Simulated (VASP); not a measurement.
Set up this calculation in VASP 6.6.1, as the native input.

```
Task                   : single point
Functional             : PBE
Dispersion             : D3(BJ)
Potentials or basis    : VASP PAW PBE potentials, release 64 (O_h, C_h, H_h)
Cutoff                 : 1000 eV
k mesh                 : 1 × 1 × 1
Occupations            : fermi-dirac, width 0.02 eV
Spin                   : no spin polarisation
Dipole correction      : no
Further INCAR settings : LREAL = Auto; ALGO = Normal; EDIFF = 1e-06; NBANDS = 86
```

The structure of H2CO lies in POSCAR:

```
H2CO
1.0
    8.1882440000      0.0000000000      0.0000000000
    0.0000000000      8.1882440000      0.0000000000
    0.0000000000      0.0000000000      8.1882440000
O C H
10 10 20
Direct
    0.4667423198      0.1848137403      0.5117702892
    0.5767048466      0.8419265474      0.7797520445
    0.3246361491      0.4097826103      0.0431105863
    0.9991519549      0.0509633079      0.4272710974
    0.8505242394      0.5026352415      1.0076153080
    0.8288468199      0.0495710680      1.0207560986
    0.6831745610      0.8237663655      0.3889722876
    0.3267367216      0.8480084375      0.0747046620
    0.3558760584      0.6153700354      0.4695023744
   -0.0373462247      0.5636617570      0.5482005666
    0.3690412743      0.1234819089      0.4189909338
    0.7139381777      0.7824266106      0.7473885732
    0.4345498253      0.5137975859      0.0586694779
    0.9007181515      0.1596923589      0.4452114519
    0.9677044309      0.4186123423      0.9523165162
    0.7001012671      0.1132110865      0.9854371707
    0.6908929436      0.7598454565      0.2574666803
    0.1874028180      0.8286880557      0.1298080516
    0.4254147776      0.5411416660      0.5804541242
    0.0733002094      0.6665287454      0.5743111710
    0.2580773118      0.1911276704      0.3682352407
    0.3685894070     -0.0112234076      0.3978386575
    0.8298848935      0.8364919267      0.7883375239
    0.7230976507      0.6684094905      0.6676523074
    0.5109642556      0.5407630745     -0.0460171925
    0.4770375675      0.5549175134      0.1788295512
    0.9448790241      0.2887310149      0.4760727697
    0.7642908541      0.1424359118      0.4317653455
    0.9943523911      0.2873387750      0.9799536995
    1.0550003151      0.4827530787      0.8723115725
    0.6894396405      0.1932770934      0.8804451846
    0.5852659007      0.0840228992      1.0565757444
    0.6274727524      0.8145824673      0.1518640627
    0.7599675828      0.6495654013      0.2303057896
    0.1119653982      0.9423998601      0.1388453984
    0.1431930949      0.7026414943      0.1499588923
    0.5435475543      0.4799808115      0.5546732608
    0.3776389663      0.5415935334      0.7150128892
    0.1679969478      0.6283520618      0.6653074823
    0.0822032172      0.7899495911      0.5173026109
```

These files were run (other wordings do the same):

INCAR

```
  PREC = Accurate
  ENCUT = 1000
  EDIFF = 1E-6
  ISMEAR = -1
  SIGMA = 0.02
  LREAL = Auto
  LASPH = True
  NELM = 120
  ALGO = Normal
  ISIF = 2
  LWAVE = False
  LCHARG = True
  GGA = PE
  IVDW = 12
  LELF = True
  LVHAR = True
  NBANDS = 86
  GGA_COMPAT = False
```

KPOINTS

```
Automatic mesh
0
Gamma
  1 1 1
```

Potentials or basis: VASP PAW PBE potentials, release 64 (O_h, C_h, H_h).

Command:

```sh
$ cat potpaw_PBE.64/O_h/POTCAR potpaw_PBE.64/C_h/POTCAR potpaw_PBE.64/H_h/POTCAR > POTCAR
$ mpirun -np 1 vasp_gam > vasp.out
```

Results of the run:

```yaml
Pressure: -1.8 GPa
Largest_force: 3.173 eV/Å
Band_gap_on_the_k_mesh: 2.51 eV
Dispersion_energy_per_atom: -0.041 eV
```

Caveat: the k points lie up to 0.77 Å⁻¹ apart; the atoms stand as in a frame of molecular dynamics.

Wall time 3 min on 1 thread of Intel(R) Xeon(R) Platinum 8488C (Sapphire Rapids), with other jobs on the host, peak memory 1 GiB.
